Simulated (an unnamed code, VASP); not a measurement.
## P: VASP beside the unnamed code

```
P
1.0
     0.00000    2.30096    2.32865
     1.77565    0.00000    2.32865
     1.77565    2.30096    0.00000
P
1
Cartesian
  0.0000 0.0000 0.0000
```

Alike in both runs: task relaxation of cell and atoms; functional PBE; k mesh 8 × 8 × 8; occupations gaussian, width 0.1 eV; no spin polarisation.

```csv
,VASP,unnamed code
version,VASP 6.6.1,unnamed code
potentials or method,"VASP PAW PBE potentials, release 64 (P), cutoff 500 eV","scalar-relativistic, plane waves, PAW"
valence electrons in the cell,5,5
```

|  | VASP | unnamed code | unnamed code less VASP |
| --- | --- | --- | --- |
| gap on the k mesh at the Fermi level, each at its own relaxed structure (eV) | none | none | - |
| relaxed volume (Å³/atom) | 15.47 | 14.99 | -0.484 |
| relaxed cell length with the largest relative difference (Å) | 3.192 | 3.009 | -0.1837 |

A gap of «none» marks a metal or a gap that the smearing closes. One of these differences is far larger than is usual between the two programs; its cause wasn't traced.

Noted on VASP's run: the volume moved by over 15 %.

How long it took:

- unnamed code: 18 s of wall time on 1 thread of an Intel Xeon Platinum 8259CL (Skylake/Cascade Lake), started by `dft run input.yaml --threads 1 --pin off --max-ram 2560MiB --backend cpu --events-out ev --progress --plain --runs-dir out`.

Each run was timed once on a host shared with other jobs, which can slow it. The unnamed code's time covers its whole relaxation, of 14 steps. The unnamed code was a development build.
